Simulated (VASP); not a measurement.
A run of VASP 6.6.1 is set up as follows.

The input POSCAR:

```
Cs
1.0
    5.5073302455      0.0000000000      0.0000000000
   -2.7536651227      4.7694878996      0.0000000000
    0.0000000000      0.0000000000     18.1323743950
Cs
4
Direct
    0.0000000000      0.0000000000      1.0000000000
    0.0000000000      0.0000000000      0.5000000000
    0.3333333333      0.6666666667      0.2500000000
    0.6666666667      0.3333333333      0.7500000000
```

INCAR.step1

```
  ALGO = Normal
  EDIFF = 1E-4
  ENCUT = 520
  GGA = PE
  ISMEAR = -1
  LASPH = True
  LCHARG = False
  LREAL = False
  LWAVE = True
  NBANDS = 26
  NELM = 60
  PREC = Accurate
  SIGMA = 0.1
```

The input INCAR.step2:

```
  ALGO = Normal
  EDIFF = 1E-7
  ENCUT = 520
  ISIF = 2
  ISMEAR = -1
  ISTART = 1
  LASPH = True
  LCHARG = False
  LMIXTAU = True
  LREAL = False
  LWAVE = False
  METAGGA = R2SCAN
  NBANDS = 26
  NELM = 60
  PREC = Accurate
  SIGMA = 0.1
```

The input KPOINTS:

```
k-points
0
Gamma
  8 8 2
```

Potentials or basis: VASP PAW PBE potentials, release 64 (Cs_sv).

Command:

```console
$ cat potpaw_PBE.64/Cs_sv/POTCAR > POTCAR
$ cp INCAR.step1 INCAR
$ mpirun -np 1 vasp_std > vasp.out
$ cp INCAR.step2 INCAR
$ mpirun -np 1 vasp_std > vasp.out
```

(1) Predict the pressure.

(2) What does it give for the band gap on the k mesh?

Answers

(1) 0.1 GPa.

(2) zero (bands 18 and 19 overlap by 1.62 eV).

Caveat: the PAW data sets were made with another functional, which shifts forces and pressure a little; spin-orbit coupling is left out, which moves the levels of the heavy elements.

Run time: the r2SCAN single point behind this (4 atoms in its input) took 54 min on one MPI rank of Intel Xeon 8259CL. The host was shared, so the time is rough.
